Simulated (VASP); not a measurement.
Wanted: the native input for a VASP 6.6.1 run.

| Item | Value |
| --- | --- |
| Task | single point |
| Functional | PBE |
| Potentials or basis | VASP PAW PBE potentials, release 64 (Cu, Cr_pv, O) |
| Cutoff | 520 eV |
| k mesh | 4 × 4 × 3 |
| Occupations | fermi-dirac, width 0.1 eV |
| Spin | collinear spin |
| Starting moments | [0.68, -0.68, 0.0, 0.0, 0.04, -0.04, 0.04, -0.04, 0.0, 0.0, 0.0, 0.0] μB |
| Hubbard terms | Cr d U = 2.13 eV, Cu d U = 4.76 eV |
| Dipole correction | no |
| Further INCAR settings | ALGO = Normal; EDIFF = 1e-06; NBANDS = 63; ISYM = 0 |

The structure of CrCuO4 lies in POSCAR:

```
CrCuO4
1.0
    2.7527249086      3.7712905929      0.0000332884
    2.7410732766     -3.7637062814     -0.0000101108
   -0.0000282719     -0.0000344586     -5.8499508482
Cu Cr O
2 2 8
Direct
    0.0001987256     -0.0004195254     -0.0002044551
    0.0002072118     -0.0004091183      0.4997954620
    0.3595545821      0.6188976638      0.7497949980
    0.6408484000      0.3802766838      0.2497973734
    0.2636697994      0.7543742693      0.9834701934
    0.7367337613      0.2447964062      0.4834747555
    0.7367444602      0.2448042388      0.0161253407
    0.2636669950      0.7543749259      0.5161165887
    0.2118801580      0.2357940704      0.7497987264
    0.7885185023      0.7633831032      0.2497977476
    0.2764430297      0.2974076613      0.2498025427
    0.7239598830      0.7017639865      0.7497904227
```

One way to write it, as run:

INCAR

```
SYSTEM = CrCuO4
  ALGO = Normal
  EDIFF = 1E-6
  ENCUT = 520
  GGA = PE
  ISIF = 2
  ISMEAR = -1
  ISPIN = 2
  ISYM = 0
  LASPH = .True.
  LCHARG = .False.
  LDAU = .True.
  LDAUJ = 0 0 0
  LDAUL = 2 2 -1
  LDAUPRINT = 1
  LDAUTYPE = 2
  LDAUU = 4.76 2.13 0
  LMAXMIX = 4
  LORBIT = 11
  LREAL = .False.
  LWAVE = .False.
  MAGMOM = 0.68 -0.68 0 0 0.04 -0.04 0.04 -0.04 0 0 0 0
  NBANDS = 63
  NELM = 150
  PREC = Accurate
  SIGMA = 0.1
```

KPOINTS

```
k-points
0
Gamma
  4 4 3
  0 0 0
```

Potentials or basis: VASP PAW PBE potentials, release 64 (Cu, Cr_pv, O).

Command:

```bash
$ cat potpaw_PBE.64/Cu/POTCAR potpaw_PBE.64/Cr_pv/POTCAR potpaw_PBE.64/O/POTCAR > POTCAR
$ mpirun -np 1 vasp_std > vasp.out
```

It gave:

The pressure is 18.6 GPa, the largest force is 0.456 eV/Å and the band gap on the k mesh is 1.13 eV, indirect (least direct gap 1.44 eV). The net moment is 0.00 μB per cell and the site moments are Cu +0.66, -0.66; Cr -0.00; O +0.04, -0.04, +0.00 μB. The valence electrons inside the program's atomic spheres are Cu 9.95; Cr 11.88; O 5.00, 5.05, 5.01.

It took 10 min on 1 thread of Intel(R) Xeon(R) Platinum 8259CL CPU @ 2.50GHz (Skylake/Cascade Lake), on a shared host, peak memory 0.45 GiB.
